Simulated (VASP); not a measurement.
Wanted: the native input for a VASP 6.6.1 run.

```
Task                   : single point
Functional             : PBE
Potentials or basis    : VASP PAW PBE potentials, release 64 (Zr_sv, Ti_sv, C)
Cutoff                 : 520 eV
k mesh                 : 8 × 8 × 8
Occupations            : gaussian, width 0.2 eV
Spin                   : no spin polarisation
Dipole correction      : no
Further INCAR settings : ALGO = Normal; EDIFF = 1e-06; NBANDS = 51
```

The structure of Zr2Ti3C5 lies in POSCAR:

```
Zr2Ti3C5
1.0
   -1.5919013196      2.7572539661     -0.0000000036
   -3.1838026391      0.0000000000      0.0000000000
   -1.5919013196      0.9190846720     12.9201324988
Zr Ti C
2 3 5
Direct
    0.7974180000      0.7974180000      0.6077460000
    0.2025820000      0.2025820000      0.3922540000
    0.6034700000      0.6034700000      0.1895900000
    0.0000000000      0.0000000000      0.0000000000
    0.3965300000      0.3965300000      0.8104100000
    0.3017290000      0.3017290000      0.0948130000
    0.6982710000      0.6982710000      0.9051870000
    0.0947870000      0.0947870000      0.7156390000
    0.5000000000      0.5000000000      0.5000000000
    0.9052130000      0.9052130000      0.2843610000
```

One way to write it, as run:

INCAR

```
SYSTEM = Zr2Ti3C5
  PREC = Accurate
  ENCUT = 520
  EDIFF = 1E-6
  ISMEAR = 0
  SIGMA = 0.2
  LREAL = .FALSE.
  LASPH = .TRUE.
  NELM = 80
  ALGO = Normal
  ISIF = 2
  LWAVE = .FALSE.
  LCHARG = .FALSE.
  GGA = PE
  NBANDS = 51
```

KPOINTS

```
regular mesh
0
G
  8 8 8
  0 0 0
```

Potentials or basis: VASP PAW PBE potentials, release 64 (Zr_sv, Ti_sv, C).

Command:

```console
$ cat potpaw_PBE.64/Zr_sv/POTCAR potpaw_PBE.64/Ti_sv/POTCAR potpaw_PBE.64/C/POTCAR > POTCAR
$ mpirun -np 1 vasp_std > vasp.out
```

It gave:

The pressure is 0.3 GPa, the largest force is 0.021 eV/Å and the band gap on the k mesh is zero (bands 40 and 41 overlap by 1.18 eV).

It took 7.9 min on 1 thread of Intel(R) Xeon(R) Platinum 8488C (Sapphire Rapids) (shared host), peak memory 0.43 GiB.
